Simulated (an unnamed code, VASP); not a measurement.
**One calculation of AlNi, two programs**

The input INCAR:

```
SYSTEM = AlNi
PREC     = Accurate       ! precision mode
ENCUT    = 520            ! plane-wave cutoff, eV
EDIFF    = 1E-6           ! SCF threshold, eV
ISMEAR   = 0              ! smearing method
SIGMA    = 0.01           ! smearing width, eV
LREAL    = .False.        ! projectors in reciprocal space
LASPH    = .True.         ! aspherical terms in the spheres
NELM     = 60             ! most SCF steps
ALGO     = Normal         ! electronic algorithm
ISIF     = 2              ! what is computed and relaxed
LWAVE    = .False.        ! write WAVECAR
LCHARG   = .False.        ! write CHGCAR
LDIPOL   = .True.       
IDIPOL   = 3            
DIPOL    = 0.5 0.5 0.500
GGA      = PS             ! functional
NBANDS   = 36             ! bands
```

KPOINTS

```
regular mesh
0
Gamma
  12 12 1
  0 0 0
```

The input POSCAR:

```
AlNi
1.0
    2.8621655562      0.0000000000      0.0000000000
    0.0000000000      2.8621655562      0.0000000000
    0.0000000000      0.0000000000     25.0175794467
Ni Al
4 4
Direct
    0.5000000000      0.5000000000      0.2997891949
    0.5000000000      0.5000000000      0.4141953692
    0.5000000000      0.5000000000      0.5286015436
    0.5000000000      0.5000000000      0.6430077179
    0.0000000000      0.0000000000      0.3569922821
    0.0000000000      0.0000000000      0.4713984564
    0.0000000000      0.0000000000      0.5858046308
    0.0000000000      0.0000000000      0.7002108051
```

Input for the unnamed code:

```yaml
crystal:
  lattice:
    - [2.8621655562, 0.0, 0.0]
    - [0.0, 2.8621655562, 0.0]
    - [0.0, 0.0, 25.0175794467]
  atoms:
    - { symbol: Ni, position: [0.5, 0.5, 0.2997891949] }
    - { symbol: Al, position: [0.0, 0.0, 0.3569922821] }
    - { symbol: Ni, position: [0.5, 0.5, 0.4141953692] }
    - { symbol: Al, position: [0.0, 0.0, 0.4713984564] }
    - { symbol: Ni, position: [0.5, 0.5, 0.5286015436] }
    - { symbol: Al, position: [0.0, 0.0, 0.5858046308] }
    - { symbol: Ni, position: [0.5, 0.5, 0.6430077179] }
    - { symbol: Al, position: [0.0, 0.0, 0.7002108051] }
basis:
  ecutwfc: 420
kpoints:
  mp_grid: { grid: [12, 12, 1] }
hamiltonian:
  xc: pbesol
scf:
  occupations: { method: gaussian, width: 0.01 }
  max_iter: 81
output:
  forces: true
  stress: true
  eigenvalues: true
efield:
  axis: 3
  dipole_correction: true
  ramp_width: 0.04
```

Alike in both runs: task single point; functional PBEsol; k mesh 12 × 12 × 1; occupations gaussian, width 0.01 eV; no spin polarisation.

|  | VASP | unnamed code |
| --- | --- | --- |
| version | VASP 6.6.1 | unnamed code |
| potentials or method | VASP PAW PBE potentials, release 64 (Ni, Al) | scalar-relativistic, plane waves, PAW |
| plane-wave cutoff (eV) | 520 | 420 |
| valence electrons in the cell | 52 | 84 |

|  | VASP | unnamed code | unnamed code less VASP |
| --- | --- | --- | --- |
| gap on the k mesh at the Fermi level (eV) | none | none | - |
| rms of the force components (eV/Å) | 0.279 | 0.284 | +0.0054 |

VASP's potentials were made for PBE, not for PBEsol. A gap of «none» marks a metal or a gap that the smearing closes. With one functional, cell and mesh, what is left measures potentials, basis and numerics. VASP's potentials hold 52 valence electrons a cell and the unnamed code's 84, so a difference there can come from the potentials and not from the codes.

How long it took:

|  | unnamed code | VASP |
| --- | --- | --- |
| wall time | 31 s | not given |
| run on | 1 thread | 1 core |
| processor | Arm Neoverse V2 | Intel Xeon 8259CL |
| launch command | `dft run input.yaml --threads 1 --pin off --max-ram 2560MiB --backend cpu --events-out ev --progress --plain --runs-dir out` | `mpirun -np 1 vasp_std > vasp.out` |

Each run was timed once on a host shared with other jobs, which can slow it. A run may also have computed things that aren't shown. The unnamed code was a development build.
